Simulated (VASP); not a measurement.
# HfSiO4 (I-42m) in VASP: a series of runs

The runs below take HfSiO4 through single point, relaxation of cell and atoms, with PBE.

All numbers are computed with VASP 6.6.1; they aren't measurements. Logs are shortened: lines on timing, memory, paths and dates and some standing lists are left out, and cuts for length are marked.

### Step 1. The cell of the first run

The structure is tetragonal, space group I-42m (No. 121). The conventional cell has a = 4.621 Å, b = 4.621 Å, c = 6.093 Å, α = 90.00°, β = 90.00°, γ = 90.00°. Hf (site symmetry -42m) has 8 O at 2.08 to 2.57 Å within 2.8 Å. Si (site symmetry -42m) has 4 O at 1.64 Å within 2.2 Å. O (site symmetry m) has 1 Si at 1.64 Å and 1 Hf at 2.08 Å within 2.2 Å.

### Step 2. Single point, PBE

Input file INCAR:

```
SYSTEM = HfSiO4
ALGO = Normal
EDIFF = 1E-6
ENCUT = 600
GGA = PE
GGA_COMPAT = .False.
ISIF = 2
ISMEAR = 0
LASPH = .True.
LCHARG = .True.
LELF = .True.
LREAL = .False.
LVHAR = .True.
LWAVE = .False.
NBANDS = 28
NELM = 120
PREC = Accurate
SIGMA = 0.1
```

Input file KPOINTS:

```
k-points
0
Gamma
  6 6 6
  0 0 0
```

Input file POSCAR:

```
HfSiO4
1.0
   -2.3103517269      3.0463052081      2.3103721014
    2.3103517269     -3.0463052081      2.3103721014
    2.3103517269      3.0463052081     -2.3103721014
Hf Si O
1 1 4
Direct
    0.0000000000      0.0000000000      0.0000000000
    0.5000000000      0.0000000000      0.5000000000
    0.4339282885      0.0000159926      0.8559700584
    0.1440459342      0.5779582301      0.1440299416
    0.5660717115      0.4220417699      0.5660877041
    0.8559540658      0.9999840074      0.4339122959
```

Potentials or basis: VASP PAW PBE potentials, release 64 (Hf_pv, Si, O).

Launch:

```
> cat potpaw_PBE.64/Hf_pv/POTCAR potpaw_PBE.64/Si/POTCAR potpaw_PBE.64/O/POTCAR > POTCAR
> mpirun -np 1 vasp_std > vasp.out
```

OUTCAR:

```text
SYSTEM = HfSiO4
   EDIFF = 1E-6
   ENCUT = 600
   GGA = PE
   ISIF = 2
   ISMEAR = 0
   LASPH = .True.
   LREAL = .False.
   NELM = 120
   PREC = Accurate

 ion  position               nearest neighbor table
   1  0.000  0.000  0.000-   6 2.08   3 2.08   4 2.08   5 2.08   6 2.57   5 2.57   3 2.57   4 2.57
                             2 3.05   2 3.05   2 3.27   2 3.27   2 3.27   2 3.27
   2  0.500  0.000  0.500-   3 1.64   4 1.64   5 1.64   6 1.64   1 3.05   1 3.05   1 3.27   1 3.27
                             1 3.27   1 3.27
   3  0.434  0.000  0.856-   2 1.64   1 2.08   1 2.57
   4  0.144  0.578  0.144-   2 1.64   1 2.08   1 2.57
   5  0.566  0.422  0.566-   2 1.64   1 2.08   1 2.57
   6  0.856  1.000  0.434-   2 1.64   1 2.08   1 2.57

  LATTYP: Found a base centered monoclinic cell.
 ALAT       =     7.6466203052
 B/A-ratio  =     0.6042858176
 C/A-ratio  =     0.6042804886
 COS(beta)  =    -0.6042804886

  Lattice vectors:

 A1 = (  -2.3103517269,   3.0463052081,  -2.3103721014)
 A2 = (  -2.3103517269,   3.0463052081,   2.3103721014)
 A3 = (   4.6207034538,   0.0000000000,   0.0000000000)

Analysis of symmetry for initial positions (statically):
=====================================================================
 Subroutine PRICEL returns:
 Original cell was already a primitive cell.

 Routine SETGRP: Setting up the symmetry group for a
 base centered monoclinic supercell.

 Subroutine GETGRP returns: Found  2 space group operations
 (whereof  2 operations were pure point group operations)
 out of a pool of  4 trial point group operations.

The static configuration has the point symmetry C_2 .

Analysis of symmetry for dynamics (positions and initial velocities):
=====================================================================
 Subroutine PRICEL returns:
 Original cell was already a primitive cell.

 Routine SETGRP: Setting up the symmetry group for a
 base centered monoclinic supercell.

 Subroutine GETGRP returns: Found  2 space group operations
 (whereof  2 operations were pure point group operations)
 out of a pool of  4 trial point group operations.

[... 103 lines left out ...]
   LNONCOLLINEAR =      F non collinear calculations
   LSORBIT =      F    spin-orbit coupling
   LASPH  =      T    aspherical Exc in radial PAW
   ENCUT  =  600.0 eV  44.10 Ry    6.64 a.u.   8.92  8.92  8.92*2*pi/ulx,y,z
   NELM   =    120;   NELMIN=  2; NELMDL= -5     # of ELM steps
   EDIFF  = 0.1E-05   stopping-criterion for ELM
   LREAL  =      F    real-space projection
   EDIFFG = 0.1E-04   stopping-criterion for IOM
   NSW    =      0    number of steps for IOM
   IBRION =     -1    ionic relax: 0-MD 1-quasi-New 2-CG
   NFREE  =      0    steps in history (QN), initial steepest desc. (CG)
   ISIF   =      2    stress and relaxation
   ISYM   =      2    0-nonsym 1-usesym 2-fastsym
   POTIM  = 0.5000    time-step for ionic-motion
   TEBEG  =    0.0;   TEEND  =   0.0 temperature during run
   PSTRESS=    0.0 pullay stress
   NELECT =      38.0000    total number of electrons
   NUPDOWN=      -1.0000    fix difference up-down
   EMIN   =  10.00;   EMAX   =-10.00  energy-range for DOS
   EFERMI =   0.00;   METHOD = LEGACY
   ISMEAR =     0;   SIGMA  =   0.10  broadening in eV -4-tet -1-fermi 0-gaus
   EFERMI_NEDOS =   21; number of points for ismear=-14 and -15
   IALGO  =     38    algorithm
   IMIX   =      4    mixing-type and parameters
     AMIX     =   0.40;   BMIX     =  1.00
     AMIX_MAG =   1.60;   BMIX_MAG =  1.00
  volume/ion in A,a.u.               =      10.84        73.15
  Fermi-wavevector in a.u.,A,eV,Ry     =   1.368584  2.586249 25.484024  1.873023
  Thomas-Fermi vector in A             =   2.494535
   LORBIT       =      0    0 simple, 1 ext, 2 COOP (PROOUT), +10 PAW based schemes
   GGA     = PE    functional components
   LHFCALC =     F    Hartree Fock is set to
   AEXX    =    0.0000 exact exchange contribution
   IVDW    =     0    specifies the selected vdW correction
   LEPSILON=     F    determine dielectric tensor
   LRPA    =     F    only Hartree local field effects (RPA)
 non-spin polarized calculation
 Gauss-broadening in eV      SIGMA  =   0.10
  energy-cutoff  :      600.00
  volume of cell :       65.04
 maximum number of plane-waves:      2196
   NGX = 17   NGY = 17   NGZ = 17

 number of electron      37.9999995 magnetization

 Free energy of the ion-electron system (eV)
  ---------------------------------------------------
  ext. energy  EPLUGINS =         0.00000000
  ---------------------------------------------------
  free energy    TOTEN  =       -52.58602154 eV

  energy without entropy =      -52.58602154  energy(sigma->0) =      -52.58602154

 E-fermi :   4.5315     XC(G=0): -11.1415

 val. band max:        4.0619794328   @ k =   0.5000   0.5000   0.5000
 cond. band min:       7.5289449007   @ k =   0.5000   0.5000   0.5000
 fundamental gap:      3.4669654679
 Fermi energy:         4.5315053999

 k-point     1 :       0.0000    0.0000    0.0000
  band No.  band energies     occupation
      1     -26.6417      2.00000
      2     -26.5149      2.00000
      3     -26.5149      2.00000
      4     -15.6933      2.00000
      5     -13.4145      2.00000
      6     -13.4144      2.00000
[... 733 lines left out ...]
     27      14.6293      0.00000
     28      15.5219      0.00000

 [... further k-points ...]

------------------------ aborting loop because EDIFF is reached ----------------------------------------

  FORCE on cell =-STRESS in cart. coord.  units (eV):
  Direction    XX          YY          ZZ          XY          YZ          ZX
  --------------------------------------------------------------------------------------
  -------------------------------------------------------------------------------------
  Total       -0.6281803     -0.6269445     -0.6276006     -0.0000125      0.0000000      0.0000000
  in kB      -15.4739588    -15.4435172    -15.4596804     -0.0003074      0.0000000      0.0000000
  external PRESSURE =     -15.4590521 kB  Pullay stress =       0.0000000 kB

 VOLUME and BASIS-vectors are now :
 -----------------------------------------------------------------------------
  energy-cutoff  :      600.00
  volume of cell :       65.04
      direct lattice vectors                 reciprocal lattice vectors
    -2.310351727  3.046305208  2.310372101     0.000000000  0.164133258  0.216415356
     2.310351727 -3.046305208  2.310372101     0.216417264  0.000000000  0.216415356
     2.310351727  3.046305208 -2.310372101     0.216417264  0.164133258  0.000000000

 POSITION                                       TOTAL-FORCE (eV/Angst)
 -----------------------------------------------------------------------------------
      0.00000      0.00000      0.00000         0.000000      0.000000      0.000004
      0.00000      3.04631      0.00000         0.000000      0.000000     -0.000011
      0.97510      3.92938     -0.97504         0.115632     -0.004861     -0.116178
      1.33525     -0.88307      1.33534        -0.115632      0.004861     -0.116178
      0.97510      2.16324      0.97504         0.115638      0.004864      0.116181
      1.33525      0.88307      3.28541        -0.115638     -0.004864      0.116181
 -----------------------------------------------------------------------------------
    total drift:                               -0.000001     -0.000000     -0.000002

  FREE ENERGIE OF THE ION-ELECTRON SYSTEM (eV)
  ---------------------------------------------------
  free  energy   TOTEN  =       -52.5860215450 eV

  energy  without entropy=      -52.5860215450  energy(sigma->0) =      -52.58602154
```

OSZICAR:

```text
N       E                     dE             d eps       ncg     rms          rms(c)
DAV:   1     0.212887436672E+03    0.21289E+03   -0.22924E+04  3808   0.147E+03
DAV:   2    -0.498423985384E+02   -0.26273E+03   -0.25449E+03  4656   0.336E+02
DAV:   3    -0.615017217245E+02   -0.11659E+02   -0.11609E+02  4944   0.671E+01
DAV:   4    -0.615946701342E+02   -0.92948E-01   -0.92882E-01  4804   0.664E+00
DAV:   5    -0.615956068905E+02   -0.93676E-03   -0.93667E-03  4664   0.634E-01    0.443E+01
DAV:   6    -0.527311640787E+02    0.88644E+01   -0.29309E+01  4320   0.334E+01    0.357E+01
DAV:   7    -0.526219700861E+02    0.10919E+00   -0.14153E+00  4824   0.724E+00    0.262E+01
DAV:   8    -0.526318744315E+02   -0.99043E-02   -0.55568E-01  4588   0.530E+00    0.686E+00
DAV:   9    -0.525861885841E+02    0.45686E-01   -0.16754E-01  4284   0.266E+00    0.209E+00
DAV:  10    -0.525860994480E+02    0.89136E-04   -0.10713E-02  4868   0.652E-01    0.335E-01
DAV:  11    -0.525859753741E+02    0.12407E-03   -0.74118E-04  4440   0.176E-01    0.137E-01
DAV:  12    -0.525860166891E+02   -0.41315E-04   -0.67796E-05  4840   0.529E-02    0.521E-02
DAV:  13    -0.525860214959E+02   -0.48067E-05   -0.16431E-05  4696   0.284E-02    0.235E-02
DAV:  14    -0.525860215450E+02   -0.49138E-07   -0.96261E-07  3148   0.664E-03
   1 F= -.52586022E+02 E0= -.52586022E+02  d E =-.696223E-13
```

It took 2.5 min on 1 thread of Oxide Virtual Turin-like, shared host; peak memory 0.26 GiB.

What came out:

```yaml
Free_energy: -52.5860 eV
Pressure: -1.5 GPa
Largest_force: 0.164 eV/Å
Band_gap_on_the_k_mesh: 3.47 eV
```

Forces in eV/Å, atoms in the order of the input:
```
Hf   0.000  0.000  0.000
Si   0.000  0.000  0.000
O    0.116 -0.005 -0.116
O   -0.116  0.005 -0.116
O    0.116  0.005  0.116
O   -0.116 -0.005  0.116
```

Caveat: spin-orbit coupling is left out, which moves the levels of the heavy elements. A k mesh can miss the band edges.

### Step 3. Single point, PBE

Input file INCAR:

```
  PREC = Accurate
  ENCUT = 600
  EDIFF = 1E-6
  ISMEAR = 0
  SIGMA = 0.02
  LREAL = F
  LASPH = T
  NELM = 120
  ALGO = Normal
  ISIF = 2
  LWAVE = F
  LCHARG = F
  GGA = PE
  NBANDS = 28
  GGA_COMPAT = F
```

Input file KPOINTS:

```
regular mesh
0
Gamma
  8 8 8
```

Input file POSCAR:

```
HfSiO4
1.0
   -2.3100280963      2.3100280963      3.0471430033
    2.3100280963     -2.3100280963      3.0471430033
    2.3100280963      2.3100280963     -3.0471430033
Hf Si O
1 1 4
Direct
    0.0000000000      0.0000000000      0.0000000000
    0.5000000000      0.5000000000      0.0000000000
    0.8559549356      0.4338747793      0.0000000000
    0.1440450644      0.1440450644      0.5779198437
    0.5661252207      0.5661252207      0.4220801563
    0.4338747793      0.8559549356      0.0000000000
```

Potentials or basis: VASP PAW PBE potentials, release 64 (Hf_pv, Si, O).

Launch:

```
> cat potpaw_PBE.64/Hf_pv/POTCAR potpaw_PBE.64/Si/POTCAR potpaw_PBE.64/O/POTCAR > POTCAR
> mpirun -np 1 vasp_std > vasp.out
```

Wall time 2.8 min (1 thread of Oxide Virtual Turin-like, shared host); peak memory 0.25 GiB.

Results (log left out):

- Free energy: -52.5861 eV
- Pressure: -1.5 GPa
- Largest force: 0.164 eV/Å
- Band gap on the k mesh: 3.47 eV

Forces on the atoms (eV/Å):
```
Hf   0.000  0.000  0.000
Si   0.000  0.000  0.000
O   -0.116  0.116 -0.006
O   -0.116 -0.116  0.006
O    0.116  0.116  0.006
O    0.116 -0.116 -0.006
```

Levels at points of the mesh, in eV from the valence-band top:
```tsv
k point	band 16	band 17	band 18	band 19	band 20	band 21	band 22	band 23
(0.00, 0.00, 0.00)	-2.40	-1.27	-1.18	-1.18	4.64	4.84	5.86	5.97
(0.50, 0.00, 0.00)	-2.20	-1.80	-1.22	-0.56	4.49	4.67	5.17	5.45
(0.50, 0.50, 0.00)	-2.46	-2.07	-1.37	-0.62	4.41	4.84	5.64	6.07
(0.50, 0.50, 0.50)	-2.87	-1.19	-1.19	0.00	3.47	5.20	5.20	5.38
```

Caveat: spin-orbit coupling is left out, which moves the levels of the heavy elements.

### Step 4. Relaxation of cell and atoms, PBE

Input file INCAR:

```
  PREC = Accurate
  ENCUT = 600
  EDIFF = 1E-7
  ISMEAR = 0
  SIGMA = 0.02
  LREAL = F
  LASPH = T
  NELM = 120
  ALGO = Normal
  ISIF = 3
  LWAVE = F
  LCHARG = F
  GGA = PE
  IBRION = 2
  NSW = 100
  EDIFFG = -0.01
  GGA_COMPAT = F
  NELMIN = 4
```

Input file KPOINTS:

```
Automatic mesh
0
Gamma
  8 8 8
```

Input file POSCAR:

```
HfSiO4
1.0
   -2.3103619142      2.3103619142      3.0463052081
    2.3103619142     -2.3103619142      3.0463052081
    2.3103619142      2.3103619142     -3.0463052081
Hf Si O
1 1 4
Direct
    0.0000000000      0.0000000000      0.0000000000
    0.5000000000      0.5000000000      0.0000000000
    0.8559620621      0.4339202922      0.0000000000
    0.1440379379      0.1440379379      0.5779582301
    0.5660797078      0.5660797078      0.4220417699
    0.4339202922      0.8559620621      0.0000000000
```

Launch:

```
> cat potpaw_PBE.64/Hf_pv/POTCAR potpaw_PBE.64/Si/POTCAR potpaw_PBE.64/O/POTCAR > POTCAR
> mpirun -np 1 vasp_std > vasp.out
```

Wall time 8.6 min (1 thread of Oxide Virtual Turin-like, shared host); peak memory 0.26 GiB.

It converged, with:

```yaml
Free_energy: -52.5909 eV
Relaxed_volume: 10.74 Å³/atom
Relaxed_cell: a = 4.454 Å, b = 4.454 Å, c = 4.454 Å, α = 117.70°, β = 117.70°, γ = 94.02°
Space_group_after_relaxing_to_0.1_Å: I-42m (No. 121)
Energy_gained_by_relaxing: 0.8 meV/atom
Ionic_steps: 5
Pressure_after_relaxing: 0.0 GPa
Band_gap_on_the_k_mesh: 3.53 eV
```

Forces on the atoms (eV/Å):
```
Hf   0.000  0.000  0.000
Si   0.000  0.000  0.000
O   -0.001  0.001 -0.002
O   -0.001 -0.001  0.002
O    0.001  0.001  0.002
O    0.001 -0.001 -0.002
```

Step by step:
| step | energy change (eV) | largest force (eV/Å) | pressure (GPa) | volume (Å³) |
| --- | --- | --- | --- | --- |
| 1 | 0.0000 | 0.1637 | -1.55 | 65.04 |
| 2 | -0.0030 | 0.0595 | 1.46 | 64.06 |
| 3 | -0.0047 | 0.0716 | 0.32 | 64.42 |
| 4 | -0.0044 | 0.0962 | -0.40 | 64.52 |
| 5 | -0.0049 | 0.0023 | 0.01 | 64.46 |

Final structure:
```
Hf Si O
1.0
    -2.30369    2.30369    3.03678
     2.30369   -2.30369    3.03678
     2.30369    2.30369   -3.03678
Hf Si O
1 1 4
Direct
  0.00000 0.00000 0.00000
  0.50000 0.50000 0.00000
  0.85703 0.43302 0.00000
  0.14297 0.14297 0.57599
  0.56698 0.56698 0.42401
  0.43302 0.85703 0.00000
```

Levels at points of the mesh, in eV from the valence-band top:
```csv
k point,band 16,band 17,band 18,band 19,band 20,band 21,band 22,band 23
"(0.00, 0.00, 0.00)",-2.44,-1.27,-1.19,-1.19,4.73,4.89,5.92,6.07
"(0.50, 0.00, 0.00)",-2.21,-1.82,-1.22,-0.57,4.57,4.74,5.25,5.54
"(0.50, 0.50, 0.00)",-2.46,-2.09,-1.40,-0.63,4.47,4.93,5.74,6.19
"(0.50, 0.50, 0.50)",-2.87,-1.20,-1.20,0.00,3.53,5.28,5.28,5.49
```

Caveat: spin-orbit coupling is left out, which moves the levels of the heavy elements. A k mesh can miss the band edges.

### Step 5. Summary

| task | cell | k mesh | smearing | gap on the mesh (eV) | pressure (GPa) | largest force (eV/Å) |
| --- | --- | --- | --- | --- | --- | --- |
| single point | a = 4.467 Å, angles 117.7, 94.0, 117.7°, 6 atoms, atomic positions A | 6 × 6 × 6 | gaussian 0.1 eV | 3.47 | -1.5 | 0.16 |
| single point | a = 4.467 Å, angles 117.7, 117.7, 94.0°, 6 atoms, atomic positions B | 8 × 8 × 8 | gaussian 0.02 eV | 3.47 | -1.5 | 0.16 |
| relaxation of cell and atoms | relaxed from a = 4.467 Å, angles 117.7, 117.7, 94.0°, 6 atoms, atomic positions B | 8 × 8 × 8 | gaussian 0.02 eV | 3.53 | 0.0 | - |

Alike in all rows: level PBE; potentials or basis VASP PAW PBE potentials, release 64 (Hf_pv, Si, O); no spin polarisation; cutoff (eV) 600.

Caveats: spin-orbit coupling is left out, which moves the levels of the heavy elements.

Total energies depend on the potentials used, so only differences within one code and one set of settings carry meaning.
